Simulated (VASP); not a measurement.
Crystal: TiO.

```xyz
4
Lattice="2.8515 -0.0187 0.0253 -1.4419 2.5007 -0.0140 0.0494 -0.0031 5.6367" Properties=species:S:1:pos:R:3 pbc="T T T"
Ti    0.0807    1.6698    1.4477
Ti    1.5107    0.8216    4.0807
O    -0.0420    0.1701   -0.0483
O     0.1548    0.0583    2.8007
```

Base run:

- Program: VASP 6.6.1
- Functional: PBEsol
- Potentials or basis: VASP PAW PBE potentials, release 64 (Ti_sv, O)
- Cutoff: 520 eV
- k mesh: 8 × 8 × 4
- Occupations: gaussian, width 0.1 eV
- Spin: no spin polarisation

Its results: band gap on the k mesh zero (bands 18 and 19 overlap by 0.07 eV); pressure -9.4 GPa; largest force 2.759 eV/Å.

Problem. The run is repeated on the same cell with these changes: k mesh from 8 × 8 × 4 to 4 × 4 × 1. What comes out?

Solution. Band gap on the k mesh zero (bands 18 and 19 overlap by 0.05 eV); pressure -8.4 GPa; largest force 2.613 eV/Å.

Caveats: some runs use coarse meshes; the PAW data sets were made with another functional, which shifts forces and pressure a little; semilocal functionals often make such compounds metallic where correlation or magnetic order opens a gap, which also shifts bond lengths; the cell stands under tension (at least some runs).

Run times: of two timed runs behind this (PBEsol single point; inputs of 4 atoms), the shorter took 20 s of wall time and the longer 3.9 min, on one MPI rank of Intel Xeon 8259CL. Launch command: `mpirun -np 1 vasp_std > vasp.out`. The hosts were shared with other jobs, which can slow a run.
